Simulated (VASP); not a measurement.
# Cd16S15 (a cell with a defect) in VASP: single point with PBE

Aim: the single point of Cd16S15 (a cell with a defect) with PBE.

All numbers are computed with VASP 6.6.1; they aren't measurements. Logs are shortened: lines on timing, memory, paths and dates and some standing lists are left out, and cuts for length are marked.

**1. The cell of the first run**

The cell holds a defect, 31 atoms: a = 8.328 Å, b = 8.328 Å, c = 13.535 Å, α = 90.00°, β = 90.00°, γ = 120.00°.

**2. Single point, PBE**

The input, INCAR:

```
SYSTEM = Cd16S15
PREC     = Accurate       ! precision mode
ENCUT    = 400            ! plane-wave cutoff, eV
EDIFF    = 1E-6           ! SCF threshold, eV
ISMEAR   = -1             ! smearing method
SIGMA    = 0.01           ! smearing width, eV
LREAL    = Auto         
LASPH    = .TRUE.         ! aspherical terms in the spheres
NELM     = 120            ! most SCF steps
ALGO     = Normal         ! electronic algorithm
ISIF     = 2              ! what is computed and relaxed
LWAVE    = .FALSE.        ! write WAVECAR
LCHARG   = .FALSE.        ! write CHGCAR
GGA      = PE             ! functional
NBANDS   = 162            ! bands
NELECT   = 280.0        
GGA_COMPAT= .FALSE.
```

The input, KPOINTS:

```
regular mesh
0
G
  1 1 1
  0 0 0
```

The input, POSCAR:

```
Cd16S15
1.0
    8.3277842455     -0.0000000618      0.0000000000
   -4.1638920693      7.2120727447      0.0000000000
    0.0000000000      0.0000000000     13.5350132800
Cd S
16 15
Direct
    0.3383334183      0.1518487382      0.2481622319
    0.1806662846      0.3313000625      0.0001465473
    0.3310879801      0.1516504693      0.7558080860
    0.1906832421      0.2672600734      0.5086621184
    0.3323191578      0.6661192187      0.2129601164
    0.1505552982      0.8186497122     -0.0010818945
    0.3333469717      0.6670752729      0.7514304805
    0.0764665920      0.8088761979      0.5097736297
    0.8458739184      0.1849513427      0.2483425037
    0.6663374436      0.3328177066     -0.0013397636
    0.8505984816      0.1817223215      0.7558068210
    0.6664198137      0.3333492295      0.5147018476
    0.8133742158      0.6609891160      0.2481773724
    0.6677348734      0.8490592818     -0.0008300968
    0.8194356327      0.6690687077      0.7560141444
    0.7318870399      0.9228963643      0.5099924711
    0.3429670033      0.0981171854      0.4333292465
    0.1810205448      0.3282045198      0.1876098837
    0.3320181911      0.1505135200      0.9382768981
    0.1861300743      0.3344338614      0.6836574095
    0.1462604420      0.8176782511      0.1863620594
    0.3328011113      0.6658771932      0.9357709621
    0.1480996069      0.8151248071      0.6848395620
    0.9002808478      0.2432678772      0.4333876681
    0.6661506960      0.3330393911      0.1843825504
    0.8495424652      0.1817586341      0.9383024394
    0.6668655374      0.3336053780      0.6950023622
    0.7558177819      0.6570531131      0.4334479203
    0.6700599337      0.8522376675      0.1866239718
    0.8177043955      0.6672499118      0.9384504060
    0.6667847305      0.8525843315      0.6851176529
```

Potentials or basis: VASP PAW PBE potentials, release 64 (Cd, S).

Run with:

```bash
> cat potpaw_PBE.64/Cd/POTCAR potpaw_PBE.64/S/POTCAR > POTCAR
> mpirun -np 1 vasp_gam > vasp.out
```

OUTCAR:

```text
SYSTEM = Cd16S15
   PREC = Accurate
   ENCUT = 400
   EDIFF = 1E-6
   ISMEAR = -1
   LREAL = Auto
   LASPH = .TRUE.
   NELM = 120
   ISIF = 2
   GGA = PE
   NELECT = 280.0

 ion  position               nearest neighbor table
   1  0.338  0.152  0.248-  25 2.52  18 2.54  17 2.55  21 2.56
   2  0.181  0.331  0.000-  26 2.53  18 2.54  19 2.54  22 2.57   5 3.76
   3  0.331  0.152  0.756-  19 2.47  27 2.56  20 2.56  23 2.61
   4  0.191  0.267  0.509-  20 2.44  17 2.53  24 2.54   8 3.44  16 3.44  12 3.72
   5  0.332  0.666  0.213-  18 2.47  21 2.47  29 2.47   2 3.76   6 3.77  14 3.77
   6  0.151  0.819  0.999-  19 2.53  21 2.54  30 2.54  22 2.57   5 3.77
   7  0.333  0.667  0.751-  22 2.50  31 2.57  23 2.57  20 2.57
   8  0.076  0.809  0.510-  23 2.44  28 2.53  17 2.54   4 3.44  16 3.44  12 3.72
   9  0.846  0.185  0.248-  25 2.52  29 2.54  24 2.55  18 2.56
  10  0.666  0.333  0.999-  25 2.51  26 2.55  19 2.55  30 2.55
  11  0.851  0.182  0.756-  26 2.47  27 2.56  31 2.56  20 2.61
  12  0.666  0.333  0.515-  27 2.44  28 2.65  24 2.65  17 2.65   8 3.72   4 3.72  16 3.72
  13  0.813  0.661  0.248-  25 2.52  21 2.54  28 2.55  29 2.56
  14  0.668  0.849  0.999-  30 2.53  29 2.54  26 2.54  22 2.57   5 3.77
  15  0.819  0.669  0.756-  30 2.47  27 2.56  23 2.56  31 2.61
  16  0.732  0.923  0.510-  31 2.44  24 2.53  28 2.54   8 3.44   4 3.44  12 3.72
  17  0.343  0.098  0.433-   4 2.53   8 2.54   1 2.55  12 2.65
  18  0.181  0.328  0.188-   5 2.47   2 2.54   1 2.54   9 2.56
  19  0.332  0.151  0.938-   3 2.47   6 2.53   2 2.54  10 2.55
  20  0.186  0.334  0.684-   4 2.44   3 2.56   7 2.57  11 2.61
  21  0.146  0.818  0.186-   5 2.47   6 2.54  13 2.54   1 2.56
  22  0.333  0.666  0.936-   7 2.50   6 2.57  14 2.57   2 2.57
  23  0.148  0.815  0.685-   8 2.44  15 2.56   7 2.57   3 2.61
  24  0.900  0.243  0.433-  16 2.53   4 2.54   9 2.55  12 2.65
  25  0.666  0.333  0.184-  10 2.51   1 2.52   9 2.52  13 2.52
  26  0.850  0.182  0.938-  11 2.47   2 2.53  14 2.54  10 2.55
  27  0.667  0.334  0.695-  12 2.44  15 2.56  11 2.56   3 2.56
  28  0.756  0.657  0.433-   8 2.53  16 2.54  13 2.55  12 2.65
  29  0.670  0.852  0.187-   5 2.47  14 2.54   9 2.54  13 2.56
  30  0.818  0.667  0.938-  15 2.47  14 2.53   6 2.54  10 2.55
  31  0.667  0.853  0.685-  16 2.44  11 2.56   7 2.57  15 2.61

  LATTYP: Found a hexagonal cell.
 ALAT       =     8.3277842455
 C/A-ratio  =     1.6252838547

  Lattice vectors:

 A1 = (   8.3277842455,  -0.0000000618,   0.0000000000)
 A2 = (  -4.1638920693,   7.2120727447,   0.0000000000)
 A3 = (   0.0000000000,   0.0000000000,  13.5350132800)

Analysis of symmetry for initial positions (statically):
=====================================================================
 Subroutine PRICEL returns:
 Original cell was already a primitive cell.

 Routine SETGRP: Setting up the symmetry group for a
 hexagonal supercell.

 Subroutine GETGRP returns: Found  1 space group operations
 (whereof  1 operations were pure point group operations)
 out of a pool of 24 trial point group operations.

The static configuration has the point symmetry C_1 .

Analysis of symmetry for dynamics (positions and initial velocities):
=====================================================================
 Subroutine PRICEL returns:
 Original cell was already a primitive cell.

 Routine SETGRP: Setting up the symmetry group for a
 hexagonal supercell.

 Subroutine GETGRP returns: Found  1 space group operations
 (whereof  1 operations were pure point group operations)
 out of a pool of 24 trial point group operations.

The dynamic configuration has the point symmetry C_1 .

 Subroutine INISYM returns: Found  1 space group operations
 (whereof  1 operations are pure point group operations),
 and found     1 'primitive' translations

----------------------------------------------------------------------------------------

                                     Primitive cell

  volume of cell :     812.9208

  direct lattice vectors                    reciprocal lattice vectors
     8.327784246 -0.000000062  0.000000000     0.120079961  0.069328196  0.000000000
    -4.163892069  7.212072745  0.000000000     0.000000001  0.138656395  0.000000000
     0.000000000  0.000000000 13.535013280     0.000000000  0.000000000  0.073882454

  length of vectors
     8.327784246  8.327784246 13.535013280     0.138656395  0.138656395  0.073882454

  position of ions in fractional coordinates (direct lattice)
     0.338333418  0.151848738  0.248162232
     0.180666285  0.331300062  0.000146547
     0.331087980  0.151650469  0.755808086
     0.190683242  0.267260073  0.508662118
     0.332319158  0.666119219  0.212960116
     0.150555298  0.818649712  0.998918106
[... 23 lines left out ...]
     0.817704396  0.667249912  0.938450406
     0.666784730  0.852584331  0.685117653

  ion indices of the primitive-cell ions
   primitive index   ion index
                 1           1
                 2           2
                 3           3
                 4           4
                 5           5
                 6           6
[... 23 lines left out ...]
                30          30
                31          31

----------------------------------------------------------------------------------------

 KPOINTS: regular mesh

Automatic generation of k-mesh.
 Grid dimensions read from file:
 generate k-points for:    1    1    1

 Generating k-lattice:

  Cartesian coordinates                     Fractional coordinates (reciprocal lattice)
     0.120079961  0.069328196  0.000000000     1.000000000  0.000000000  0.000000000
     0.000000001  0.138656395  0.000000000     0.000000000  1.000000000  0.000000000
     0.000000000  0.000000000  0.073882454     0.000000000  0.000000000  1.000000000

  Length of vectors
     0.138656395  0.138656395  0.073882454

  Shift w.r.t. Gamma in fractional coordinates (k-lattice)
     0.000000000  0.000000000  0.000000000

 Subroutine IBZKPT returns following result:
 ===========================================

 Found      1 irreducible k-points:

 Following reciprocal coordinates:
            Coordinates               Weight
  0.000000  0.000000  0.000000      1.000000
   k-points           NKPTS =      1   k-points in BZ     NKDIM =      1   number of bands    NBANDS=    162
   number of dos      NEDOS =    301   number of ions     NIONS =     31
   total plane-waves  NPLWV = 262440
   dimension x,y,z NGX =    54 NGY =   54 NGZ =   90
   dimension x,y,z NGXF=   108 NGYF=  108 NGZF=  180
   ions per type =              16  15
   NGX,Y,Z   is equivalent  to a cutoff of  10.78, 10.78, 11.05 a.u.
   NGXF,Y,Z  is equivalent  to a cutoff of  21.56, 21.56, 22.11 a.u.
 SYSTEM =  Cd16S15
   PREC   = accura    normal or accurate (medium, high low for compatibility)
   ISTART =      0    job   : 0-new  1-cont  2-samecut
   ICHARG =      2    charge: 1-file 2-atom 10-const
   ISPIN  =      1    spin polarized calculation?
   LNONCOLLINEAR =      F non collinear calculations
   LSORBIT =      F    spin-orbit coupling
   LASPH  =      T    aspherical Exc in radial PAW
   ENCUT  =  400.0 eV  29.40 Ry    5.42 a.u.  13.58 13.58 22.07*2*pi/ulx,y,z
   NELM   =    120;   NELMIN=  2; NELMDL= -5     # of ELM steps
   EDIFF  = 0.1E-05   stopping-criterion for ELM
   LREAL  =      T    real-space projection
   EDIFFG = 0.1E-04   stopping-criterion for IOM
   NSW    =      0    number of steps for IOM
[... 5 lines left out ...]
   TEBEG  =    0.0;   TEEND  =   0.0 temperature during run
   PSTRESS=    0.0 pullay stress
   NELECT =     280.0000    total number of electrons
   NUPDOWN=      -1.0000    fix difference up-down
   EMIN   =  10.00;   EMAX   =-10.00  energy-range for DOS
   EFERMI =   0.00;   METHOD = LEGACY
   ISMEAR =    -1;   SIGMA  =   0.01  broadening in eV -4-tet -1-fermi 0-gaus
   EFERMI_NEDOS =   21; number of points for ismear=-14 and -15
   IALGO  =     38    algorithm
   IMIX   =      4    mixing-type and parameters
     AMIX     =   0.40;   BMIX     =  1.00
     AMIX_MAG =   1.60;   BMIX_MAG =  1.00
  volume/ion in A,a.u.               =      26.22       176.96
  Fermi-wavevector in a.u.,A,eV,Ry     =   1.147567  2.168587 17.917652  1.316910
  Thomas-Fermi vector in A             =   2.284246
   LORBIT       =      0    0 simple, 1 ext, 2 COOP (PROOUT), +10 PAW based schemes
   GGA     = PE    functional components
   LHFCALC =     F    Hartree Fock is set to
   AEXX    =    0.0000 exact exchange contribution
   IVDW    =     0    specifies the selected vdW correction
   LEPSILON=     F    determine dielectric tensor
   LRPA    =     F    only Hartree local field effects (RPA)
 non-spin polarized calculation
  energy-cutoff  :      400.00
  volume of cell :      812.92
 maximum number of plane-waves:      7370
 NGX is ok and might be reduce to    54

 number of electron     280.0000022 magnetization

 Free energy of the ion-electron system (eV)
  ---------------------------------------------------
  ext. energy  EPLUGINS =         0.00000000
  ---------------------------------------------------
  free energy    TOTEN  =       -88.93400116 eV

  energy without entropy =      -88.93400116  energy(sigma->0) =      -88.93400116

 E-fermi :   1.4512     XC(G=0):  -8.7508

 val. band max:        1.1602020374   @ k =   0.0000   0.0000   0.0000
 cond. band min:       1.8240046943   @ k =   0.0000   0.0000   0.0000
 fundamental gap:      0.6638026568
 Fermi energy:         1.4511623879

 k-point     1 :       0.0000    0.0000    0.0000
  band No.  band energies     occupation
      1     -11.3933      2.00000
      2     -11.1487      2.00000
      3     -11.1487      2.00000
      4     -11.0078      2.00000
      5     -10.9513      2.00000
      6     -10.7295      2.00000
[... 144 lines left out ...]
    151       4.5188      0.00000
    152       4.7662      0.00000
 [bands above 152 left out]

------------------------ aborting loop because EDIFF is reached ----------------------------------------

  FORCE on cell =-STRESS in cart. coord.  units (eV):
  Direction    XX          YY          ZZ          XY          YZ          ZX
  --------------------------------------------------------------------------------------
  -------------------------------------------------------------------------------------
  Total        3.5545944      3.5690547     -4.5600110      0.0015697      0.0219913      0.0130427
  in kB        7.0057137      7.0342133     -8.9872791      0.0030937      0.0433424      0.0257057
  external PRESSURE =       1.6842160 kB  Pullay stress =       0.0000000 kB

 VOLUME and BASIS-vectors are now :
 -----------------------------------------------------------------------------
  energy-cutoff  :      400.00
  volume of cell :      812.92
      direct lattice vectors                 reciprocal lattice vectors
     8.327784246 -0.000000062  0.000000000     0.120079961  0.069328196  0.000000000
    -4.163892069  7.212072745  0.000000000     0.000000001  0.138656395  0.000000000
     0.000000000  0.000000000 13.535013280     0.000000000  0.000000000  0.073882454

 POSITION                                       TOTAL-FORCE (eV/Angst)
 -----------------------------------------------------------------------------------
      2.18529      1.09514      3.35888        -0.001010     -0.001383      0.009537
      0.12505      2.38936      0.00198         0.006918      0.002108     -0.002076
      2.12577      1.09371     10.22987         0.001801     -0.011701     -0.018866
      0.47513      1.92750      6.88475         0.016292      0.004981     -0.015632
     -0.00617      4.80410      2.88242         0.002257      0.002485      0.015110
     -2.15498      5.90416     13.52037        -0.003375     -0.006676      0.002515
[... 23 lines left out ...]
      4.03131      4.81225     12.70194        -0.001781     -0.001259      0.009666
      2.00277      6.14890      9.27308        -0.002756     -0.009692      0.020443
 -----------------------------------------------------------------------------------
    total drift:                                0.000737      0.004458      0.002928

  FREE ENERGIE OF THE ION-ELECTRON SYSTEM (eV)
  ---------------------------------------------------
  free  energy   TOTEN  =       -88.9340011624 eV

  energy  without entropy=      -88.9340011624  energy(sigma->0) =      -88.93400116
```

Run time: 3.2 min. Hardware: 1 thread of Intel Xeon (Emerald Rapids), shared host; peak memory 0.53 GiB.

What came out:

| Item | Value |
| --- | --- |
| Free energy | -88.9340 eV |
| Largest force | 0.031 eV/Å |

Forces in eV/Å, atoms in the order of the input:
```
Cd  -0.001 -0.001  0.010
Cd   0.007  0.002 -0.002
Cd   0.002 -0.012 -0.019
Cd   0.016  0.005 -0.016
Cd   0.002  0.002  0.015
Cd  -0.003 -0.007  0.003
Cd  -0.001 -0.001 -0.010
Cd  -0.004 -0.016 -0.017
Cd   0.003  0.002  0.009
Cd   0.000  0.003 -0.006
Cd   0.008  0.001 -0.019
Cd  -0.001 -0.001 -0.018
Cd   0.000  0.002  0.010
Cd  -0.005  0.005  0.000
Cd  -0.008  0.005 -0.019
Cd  -0.012  0.009 -0.021
S    0.025 -0.003 -0.012
S    0.007 -0.015  0.001
S    0.002 -0.002  0.010
S   -0.011  0.006  0.023
S   -0.018  0.002  0.005
S    0.001  0.001  0.006
S    0.008  0.002  0.020
S   -0.011  0.025 -0.012
S    0.000 -0.001 -0.006
S    0.000  0.001  0.011
S    0.001 -0.001  0.031
S   -0.016 -0.019 -0.011
S    0.012  0.014  0.003
S   -0.002 -0.001  0.010
S   -0.003 -0.010  0.020
```

Caveat: the k points lie up to 0.87 Å⁻¹ apart, too coarse for converged energies, forces and pressures; the cell carries a net charge on a neutralising background, which shifts energy and pressure; the cell is charged against a uniform background, so pressure and absolute levels hang on convention.
